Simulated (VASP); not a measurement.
# ZnSnP2 (I-42d) in VASP: further runs

The runs below take ZnSnP2 through single point, with r2SCAN, PBE.

All numbers are computed with VASP 6.6.1; they aren't measurements. Logs are shortened: lines on timing, memory, paths and dates and some standing lists are left out, and cuts for length are marked.

**1. The cell of the first run**

It takes space group I-42d (No. 122, tetragonal). The conventional cell has a = 5.650 Å, b = 5.650 Å, c = 11.327 Å, α = 90.00°, β = 90.00°, γ = 90.00°. Within 3.1 Å of Zn (site symmetry -4) lie 4 P at 2.38 Å. Within 3.3 Å of Sn (site symmetry -4) lie 4 P at 2.52 Å. Within 3.1 Å of P (site symmetry 2) lie 2 Zn at 2.38 Å and 2 Sn at 2.52 Å.

**2. Single point, r2SCAN**

Input file POSCAR:

```
ZnSnP2
1.0
   -2.8252090213      2.8252090213      5.6635693182
    2.8252090213     -2.8252090213      5.6635693182
    2.8252090213      2.8252090213     -5.6635693182
Zn Sn P
2 2 4
Direct
    0.7500000000      0.2500000000      0.5000000000
    0.0000000000      0.0000000000      0.0000000000
    0.2500000000      0.7500000000      0.5000000000
    0.5000000000      0.5000000000      0.0000000000
    0.3750000000      0.3532624373      0.4782624373
    0.6467375627      0.1250000000      0.0217375627
    0.1032624373      0.6250000000      0.9782624373
    0.8750000000      0.8967375627      0.5217375627
```

Input file INCAR.step1:

```
PREC = Accurate ; ENCUT = 550
ISMEAR = 0 ; SIGMA = 0.01
LREAL = F ; LASPH = T
NELM = 120 ; NBANDS = 46
GGA = PE ; ALGO = Normal
EDIFF = 1E-5 ; LWAVE = T
LCHARG = F ; GGA_COMPAT = F
```

Input file INCAR.step2:

```
PREC = Accurate ; ENCUT = 550
EDIFF = 1E-6 ; ISMEAR = 0
SIGMA = 0.01 ; LREAL = F
LASPH = T ; NELM = 120
ALGO = Normal ; ISIF = 2
LWAVE = F ; LCHARG = F
METAGGA = R2SCAN ; LMIXTAU = T
NBANDS = 46 ; ISTART = 1
GGA_COMPAT = F
```

Input file KPOINTS:

```
Automatic mesh
0
Gamma
  6 6 6
```

Potentials or basis: VASP PAW PBE potentials, release 64 (Zn, Sn_d, P).

Command:

```console
cat potpaw_PBE.64/Zn/POTCAR potpaw_PBE.64/Sn_d/POTCAR potpaw_PBE.64/P/POTCAR > POTCAR
cp INCAR.step1 INCAR
mpirun -np 1 vasp_std > vasp.out
cp INCAR.step2 INCAR
mpirun -np 1 vasp_std > vasp.out
```

OUTCAR:

```text
PREC = Accurate
   ENCUT = 550
   EDIFF = 1E-6
   ISMEAR = 0
   LREAL = F
   LASPH = T
   NELM = 120
   ISIF = 2
   METAGGA = R2SCAN
   ISTART = 1

 ion  position               nearest neighbor table
   1  0.750  0.250  0.500-   5 2.38   7 2.38   6 2.38   8 2.38
   2  0.000  0.000  0.000-   7 2.38   5 2.38   6 2.38   8 2.38
   3  0.250  0.750  0.500-   6 2.52   5 2.52   8 2.52   7 2.52
   4  0.500  0.500  0.000-   8 2.52   6 2.52   7 2.52   5 2.52
   5  0.375  0.353  0.478-   1 2.38   2 2.38   4 2.52   3 2.52
   6  0.647  0.125  0.022-   1 2.38   2 2.38   4 2.52   3 2.52
   7  0.103  0.625  0.978-   2 2.38   1 2.38   3 2.52   4 2.52
   8  0.875  0.897  0.522-   1 2.38   2 2.38   3 2.52   4 2.52

  LATTYP: Found a body centered tetragonal cell.
 ALAT       =     5.6504180426
 C/A-ratio  =     2.0046549744

  Lattice vectors:

 A1 = (  -2.8252090213,   2.8252090213,   5.6635693182)
 A2 = (   2.8252090213,  -2.8252090213,   5.6635693182)
 A3 = (   2.8252090213,   2.8252090213,  -5.6635693182)

Analysis of symmetry for initial positions (statically):
=====================================================================
 Subroutine PRICEL returns:
 Original cell was already a primitive cell.

 Routine SETGRP: Setting up the symmetry group for a
 body centered tetragonal supercell.

 Subroutine GETGRP returns: Found  8 space group operations
 (whereof  4 operations were pure point group operations)
 out of a pool of 16 trial point group operations.

The static configuration has the point symmetry S_4 .
 The point group associated with its full space group is D_2d.

Analysis of symmetry for dynamics (positions and initial velocities):
=====================================================================
 Subroutine PRICEL returns:
 Original cell was already a primitive cell.

 Routine SETGRP: Setting up the symmetry group for a
 body centered tetragonal supercell.

 Subroutine GETGRP returns: Found  8 space group operations
 (whereof  4 operations were pure point group operations)
 out of a pool of 16 trial point group operations.

The dynamic configuration has the point symmetry S_4 .
 The point group associated with its full space group is D_2d.

 Subroutine INISYM returns: Found  8 space group operations
 (whereof  4 operations are pure point group operations),
 and found     1 'primitive' translations
[... 109 lines left out ...]
   EDIFFG = 0.1E-04   stopping-criterion for IOM
   NSW    =      0    number of steps for IOM
   IBRION =     -1    ionic relax: 0-MD 1-quasi-New 2-CG
   NFREE  =      0    steps in history (QN), initial steepest desc. (CG)
   ISIF   =      2    stress and relaxation
   ISYM   =      2    0-nonsym 1-usesym 2-fastsym
   POTIM  = 0.5000    time-step for ionic-motion
   TEBEG  =    0.0;   TEEND  =   0.0 temperature during run
   PSTRESS=    0.0 pullay stress
   NELECT =      72.0000    total number of electrons
   NUPDOWN=      -1.0000    fix difference up-down
   EMIN   =  10.00;   EMAX   =-10.00  energy-range for DOS
   EFERMI =   0.00;   METHOD = LEGACY
   ISMEAR =     0;   SIGMA  =   0.01  broadening in eV -4-tet -1-fermi 0-gaus
   EFERMI_NEDOS =   21; number of points for ismear=-14 and -15
   IALGO  =     38    algorithm
   IMIX   =      4    mixing-type and parameters
     AMIX     =   0.40;   BMIX     =  1.00
     AMIX_MAG =   1.60;   BMIX_MAG =  1.00
  volume/ion in A,a.u.               =      22.60       152.53
  Fermi-wavevector in a.u.,A,eV,Ry     =   1.204394  2.275974 19.736129  1.450565
  Thomas-Fermi vector in A             =   2.340120
   LORBIT       =      0    0 simple, 1 ext, 2 COOP (PROOUT), +10 PAW based schemes
   METAGGA = R2SCAN    functional components
   LHFCALC =     F    Hartree Fock is set to
   AEXX    =    0.0000 exact exchange contribution
   IVDW    =     0    specifies the selected vdW correction
   LEPSILON=     F    determine dielectric tensor
   LRPA    =     F    only Hartree local field effects (RPA)
 non-spin polarized calculation
 Gauss-broadening in eV      SIGMA  =   0.01
  energy-cutoff  :      550.00
  volume of cell :      180.82
 maximum number of plane-waves:      5332
 NGX is ok and might be reduce to    54

 number of electron      72.0000018 magnetization

 Free energy of the ion-electron system (eV)
  ---------------------------------------------------
  ext. energy  EPLUGINS =         0.00000000
  ---------------------------------------------------
  free energy    TOTEN  =      -105.38302841 eV

  energy without entropy =     -105.38302841  energy(sigma->0) =     -105.38302841

 E-fermi :   4.5868     XC(G=0): -10.1798

 val. band max:        4.5075861739   @ k =   0.0000   0.0000   0.0000
 cond. band min:       5.7623737464   @ k =   0.0000   0.0000   0.0000
 fundamental gap:      1.2547875725
 Fermi energy:         4.5868042665

 k-point     1 :       0.0000    0.0000    0.0000
  band No.  band energies     occupation
      1     -17.7267      2.00000
      2     -17.7267      2.00000
      3     -17.7264      2.00000
      4     -17.7047      2.00000
      5     -17.6921      2.00000
      6     -17.6921      2.00000
[... 1165 lines left out ...]
     45       9.2630      0.00000
     46       9.7663      0.00000

 [... further k-points ...]

------------------------ aborting loop because EDIFF is reached ----------------------------------------

  FORCE on cell =-STRESS in cart. coord.  units (eV):
  Direction    XX          YY          ZZ          XY          YZ          ZX
  --------------------------------------------------------------------------------------
  -------------------------------------------------------------------------------------
  Total       -0.1355778     -0.1355778     -0.1285473      0.0000000     -0.0000000      0.0000000
  in kB       -1.2012899     -1.2012899     -1.1389955      0.0000000     -0.0000000      0.0000000
  external PRESSURE =      -1.1805251 kB  Pullay stress =       0.0000000 kB

 VOLUME and BASIS-vectors are now :
 -----------------------------------------------------------------------------
  energy-cutoff  :      550.00
  volume of cell :      180.82
      direct lattice vectors                 reciprocal lattice vectors
    -2.825209021  2.825209021  5.663569318     0.000000000  0.176978056  0.088283549
     2.825209021 -2.825209021  5.663569318     0.176978056  0.000000000  0.088283549
     2.825209021  2.825209021 -5.663569318     0.176978056  0.176978056  0.000000000

 POSITION                                       TOTAL-FORCE (eV/Angst)
 -----------------------------------------------------------------------------------
      0.00000      2.82521      2.83178        -0.000000     -0.000000     -0.000000
      0.00000      0.00000      0.00000        -0.000000     -0.000000      0.000000
      2.82521      0.00000      2.83178        -0.000000     -0.000000     -0.000000
      0.00000      0.00000      5.66357        -0.000000     -0.000000     -0.000000
      1.28978      1.41260      1.41589         0.017820     -0.000000     -0.000000
     -1.41260      1.53543      4.24768        -0.000000     -0.017820     -0.000000
      4.23781      1.28978     -1.41589        -0.000000      0.017820     -0.000000
      1.53543      1.41260      7.07946        -0.017820     -0.000000     -0.000000
 -----------------------------------------------------------------------------------
    total drift:                                0.000003      0.000003      0.000004

  FREE ENERGIE OF THE ION-ELECTRON SYSTEM (eV)
  ---------------------------------------------------
  free  energy   TOTEN  =      -105.3830284106 eV

  energy  without entropy=     -105.3830284106  energy(sigma->0) =     -105.38302841
```

OSZICAR.step1:

```text
N       E                     dE             d eps       ncg     rms          rms(c)
DAV:   1     0.684296456410E+03    0.68430E+03   -0.34248E+04  2818   0.204E+03
DAV:   2     0.730029316565E+02   -0.61129E+03   -0.59235E+03  2768   0.548E+02
DAV:   3    -0.284272616162E+02   -0.10143E+03   -0.99055E+02  3008   0.186E+02
DAV:   4    -0.343375379817E+02   -0.59103E+01   -0.58753E+01  3396   0.458E+01
DAV:   5    -0.344798382282E+02   -0.14230E+00   -0.14218E+00  3338   0.767E+00    0.102E+01
DAV:   6    -0.330565199116E+02    0.14233E+01   -0.33604E+00  3978   0.314E+01    0.701E+00
DAV:   7    -0.330343715421E+02    0.22148E-01   -0.24085E+00  3330   0.779E+00    0.308E+00
DAV:   8    -0.330247961442E+02    0.95754E-02   -0.87825E-02  3116   0.184E+00    0.146E+00
DAV:   9    -0.330258392976E+02   -0.10432E-02   -0.26482E-02  3500   0.689E-01    0.255E-01
DAV:  10    -0.330256766787E+02    0.16262E-03   -0.23445E-03  3454   0.391E-01    0.104E-01
DAV:  11    -0.330260723357E+02   -0.39566E-03   -0.47628E-04  3062   0.103E-01    0.501E-02
DAV:  12    -0.330261460314E+02   -0.73696E-04   -0.98424E-05  2934   0.565E-02    0.148E-02
DAV:  13    -0.330261510187E+02   -0.49872E-05   -0.16859E-05  2248   0.443E-02
   1 F= -.33026151E+02 E0= -.33026151E+02  d E =-.650418E-41
```

It took 60 min on 1 thread of Oxide Virtual Turin-like, shared host; peak memory 0.53 GiB.

Results:

```
Free energy            : -105.3830 eV
Pressure               : -0.1 GPa
Largest force          : 0.018 eV/Å
Band gap on the k mesh : 1.25 eV
```

Forces on the atoms (eV/Å):
```
Zn   0.000  0.000  0.000
Zn   0.000  0.000  0.000
Sn   0.000  0.000  0.000
Sn   0.000  0.000  0.000
P    0.018  0.000  0.000
P    0.000 -0.018  0.000
P    0.000  0.018  0.000
P   -0.018  0.000  0.000
```

Caveat: the PAW data sets were made with another functional, which shifts forces and pressure a little; spin-orbit coupling is left out, which moves the levels of the heavy elements.

**3. Single point, PBE (21.84 Å³/atom)**

This run uses another cell than the first one, of 21.84 Å³/atom.

Input file INCAR:

```
SYSTEM = ZnSnP2
ALGO     = Normal         ! electronic algorithm
EDIFF    = 1E-6           ! SCF threshold, eV
ENCUT    = 500            ! plane-wave cutoff, eV
GGA      = PE             ! functional
GGA_COMPAT= .FALSE.      
ISIF     = 2              ! what is computed and relaxed
ISMEAR   = 0              ! smearing method
LASPH    = .TRUE.         ! aspherical terms in the spheres
LCHARG   = .FALSE.        ! write CHGCAR
LREAL    = .FALSE.        ! projectors in reciprocal space
LWAVE    = .FALSE.        ! write WAVECAR
NBANDS   = 46             ! bands
NELM     = 120            ! most SCF steps
PREC     = Accurate       ! precision mode
SIGMA    = 0.01           ! smearing width, eV
```

Input file KPOINTS:

```
k-points
0
G
  6 6 6
  0 0 0
```

Input file POSCAR:

```
ZnSnP2
1.0
   -2.7929225579      2.7929225579      5.6001544686
    2.7929225579     -2.7929225579      5.6001544686
    2.7929225579      2.7929225579     -5.6001544686
Zn Sn P
2 2 4
Direct
    0.7500000000      0.2500000000      0.5000000000
    0.0000000000      0.0000000000      0.0000000000
    0.2500000000      0.7500000000      0.5000000000
    0.5000000000      0.5000000000      0.0000000000
    0.3750000000      0.3527945278      0.4777945278
    0.6472054722      0.1250000000      0.0222054722
    0.1027945278      0.6250000000      0.9777945278
    0.8750000000      0.8972054722      0.5222054722
```

Potentials or basis: VASP PAW PBE potentials, release 64 (Zn, Sn_d, P).

Command:

```console
cat potpaw_PBE.64/Zn/POTCAR potpaw_PBE.64/Sn_d/POTCAR potpaw_PBE.64/P/POTCAR > POTCAR
mpirun -np 1 vasp_std > vasp.out
```

Run time: 6.7 min. Hardware: 1 thread of Oxide Virtual Turin-like, shared host; peak memory 0.42 GiB.

The run converged. Its results:

* Free energy: -32.8995 eV
* Pressure: 4.7 GPa
* Largest force: 0.118 eV/Å
* Band gap on the k mesh: 1.02 eV

Forces on the atoms (eV/Å):
```
Zn   0.000  0.000  0.000
Zn   0.000  0.000  0.000
Sn   0.000  0.000  0.000
Sn   0.000  0.000  0.000
P   -0.118  0.000  0.000
P    0.000  0.118  0.000
P    0.000 -0.118  0.000
P    0.118  0.000  0.000
```

Levels at points of the mesh, in eV from the valence-band top:
| k point | band 34 | band 35 | band 36 | band 37 | band 38 | band 39 |
| --- | --- | --- | --- | --- | --- | --- |
| (0.00, 0.00, 0.00) | -0.01 | 0.00 | 0.00 | 1.02 | 1.35 | 1.62 |
| (0.50, 0.00, 0.00) | -1.98 | -1.53 | -1.03 | 2.60 | 2.70 | 2.79 |
| (0.50, 0.50, 0.00) | -1.13 | -0.85 | -0.85 | 1.21 | 1.21 | 2.92 |
| (0.50, 0.50, 0.50) | -1.76 | -1.45 | -1.45 | 1.33 | 1.33 | 1.39 |

Caveat: the cell stands under pressure; spin-orbit coupling is left out, which moves the levels of the heavy elements.

**4. Single point, PBE (22.54 Å³/atom)**

This run uses another cell than the first one, of 22.54 Å³/atom.

Input file INCAR:

```
SYSTEM = ZnSnP2
ALGO = Normal
EDIFF = 1E-6
ENCUT = 500
GGA = PE
GGA_COMPAT = .FALSE.
ISIF = 2
ISMEAR = 0
LASPH = .TRUE.
LCHARG = .FALSE.
LREAL = .FALSE.
LWAVE = .FALSE.
NBANDS = 46
NELM = 120
PREC = Accurate
SIGMA = 0.01
```

KPOINTS is that of step 3.

POSCAR: that of step 3 with these lines changed.

```diff
@@ -2,5 +2,5 @@
 1.0
-   -2.7929225579      2.7929225579      5.6001544686
-    2.7929225579     -2.7929225579      5.6001544686
-    2.7929225579      2.7929225579     -5.6001544686
+   -2.8223239033      2.8223239033      5.6591077953
+    2.8223239033     -2.8223239033      5.6591077953
+    2.8223239033      2.8223239033     -5.6591077953
 Zn Sn P
```

Command:

```console
cat potpaw_PBE.64/Zn/POTCAR potpaw_PBE.64/Sn_d/POTCAR potpaw_PBE.64/P/POTCAR > POTCAR
mpirun -np 1 vasp_std > vasp.out
```

Run time: 7 min. Hardware: 1 thread of Oxide Virtual Turin-like, shared host; peak memory 0.49 GiB.

Results (log left out):

* Free energy: -33.0201 eV
* Pressure: 2.2 GPa
* Largest force: 0.042 eV/Å
* Band gap on the k mesh: 0.85 eV

Forces in eV/Å, atoms in the order of the input:
```
Zn   0.000  0.000  0.000
Zn   0.000  0.000  0.000
Sn   0.000  0.000  0.000
Sn   0.000  0.000  0.000
P   -0.042  0.000  0.000
P    0.000  0.042  0.000
P    0.000 -0.042  0.000
P    0.042  0.000  0.000
```

Levels at points of the mesh, in eV from the valence-band top:
| k point | band 33 | band 34 | band 35 | band 36 | band 37 | band 38 | band 39 | band 40 |
| --- | --- | --- | --- | --- | --- | --- | --- | --- |
| (0.00, 0.00, 0.00) | -2.51 | 0.00 | 0.00 | 0.00 | 0.85 | 1.41 | 1.63 | 3.36 |
| (0.50, 0.00, 0.00) | -2.25 | -1.89 | -1.47 | -0.98 | 2.49 | 2.64 | 2.79 | 3.71 |
| (0.50, 0.50, 0.00) | -1.09 | -1.09 | -0.80 | -0.80 | 1.13 | 1.13 | 2.88 | 2.88 |
| (0.50, 0.50, 0.50) | -1.69 | -1.69 | -1.37 | -1.37 | 1.39 | 1.39 | 1.40 | 1.40 |

Caveat: spin-orbit coupling is left out, which moves the levels of the heavy elements.

**5. Single point, PBE**

Input file INCAR:

```
  ALGO = Normal
  EDIFF = 1E-6
  ENCUT = 500
  GGA = PE
  GGA_COMPAT = F
  ISIF = 2
  ISMEAR = 0
  LASPH = T
  LCHARG = F
  LREAL = F
  LWAVE = F
  NBANDS = 46
  NELM = 120
  PREC = Accurate
  SIGMA = 0.01
```

Input file KPOINTS:

```
k-points
0
Gamma
  6 6 6
```

Input file POSCAR:

```
ZnSnP2
1.0
   -2.8252090213      2.8252090213      5.6635693182
    2.8252090213     -2.8252090213      5.6635693182
    2.8252090213      2.8252090213     -5.6635693182
Zn Sn P
2 2 4
Direct
    0.7500000000      0.2500000000      0.5000000000
    0.0000000000      0.0000000000      0.0000000000
    0.2500000000      0.7500000000      0.5000000000
    0.5000000000      0.5000000000      0.0000000000
    0.3750000000      0.3532624373      0.4782624373
    0.6467375627      0.1250000000      0.0217375627
    0.1032624373      0.6250000000      0.9782624373
    0.8750000000      0.8967375627      0.5217375627
```

Command:

```console
cat potpaw_PBE.64/Zn/POTCAR potpaw_PBE.64/Sn_d/POTCAR potpaw_PBE.64/P/POTCAR > POTCAR
mpirun -np 1 vasp_std > vasp.out
```

Wall time 7.9 min (1 thread of Oxide Virtual Turin-like, shared host); peak memory 0.49 GiB.

Results (log left out):

```yaml
Free_energy: -33.0263 eV
Pressure: 2.0 GPa
Largest_force: 0.063 eV/Å
Band_gap_on_the_k_mesh: 0.84 eV
```

Forces on the atoms (eV/Å):
```
Zn   0.000  0.000  0.000
Zn   0.000  0.000  0.000
Sn   0.000  0.000  0.000
Sn   0.000  0.000  0.000
P   -0.063  0.000  0.000
P    0.000  0.063  0.000
P    0.000 -0.063  0.000
P    0.063  0.000  0.000
```

Levels at points of the mesh, in eV from the valence-band top:
| k point | band 33 | band 34 | band 35 | band 36 | band 37 | band 38 | band 39 | band 40 |
| --- | --- | --- | --- | --- | --- | --- | --- | --- |
| (0.00, 0.00, 0.00) | -2.49 | 0.00 | 0.00 | 0.00 | 0.84 | 1.42 | 1.64 | 3.36 |
| (0.50, 0.00, 0.00) | -2.24 | -1.88 | -1.46 | -0.97 | 2.49 | 2.64 | 2.79 | 3.72 |
| (0.50, 0.50, 0.00) | -1.08 | -1.08 | -0.80 | -0.80 | 1.14 | 1.14 | 2.89 | 2.89 |
| (0.50, 0.50, 0.50) | -1.69 | -1.69 | -1.37 | -1.37 | 1.40 | 1.40 | 1.41 | 1.41 |

Caveat: spin-orbit coupling is left out, which moves the levels of the heavy elements.

**6. The runs side by side**

| level | cell | cutoff (eV) | gap on the mesh (eV) | pressure (GPa) | largest force (eV/Å) |
| --- | --- | --- | --- | --- | --- |
| r2SCAN | a = 6.931 Å, angles 131.9, 131.9, 70.4°, 8 atoms, atomic positions A | 550 | 1.25 | -0.1 | 0.02 |
| PBE | a = 6.853 Å, angles 131.9, 131.9, 70.4°, 8 atoms, atomic positions B | 500 | 1.02 | 4.7 | 0.12 |
| PBE | a = 6.925 Å, angles 131.9, 131.9, 70.4°, 8 atoms, atomic positions B | 500 | 0.85 | 2.2 | 0.04 |
| PBE | a = 6.931 Å, angles 131.9, 131.9, 70.4°, 8 atoms, atomic positions A | 500 | 0.84 | 2.0 | 0.06 |

Alike in all rows: task single point; potentials or basis VASP PAW PBE potentials, release 64 (Zn, Sn_d, P); no spin polarisation; k mesh 6 × 6 × 6; smearing gaussian 0.01 eV.

Caveats: spin-orbit coupling is left out, which moves the levels of the heavy elements; the PAW data sets were made with another functional, which shifts forces and pressure a little (at least some runs); the cell stands under pressure (at least some runs).

Absolute energies hang on the potentials; compare differences alone.
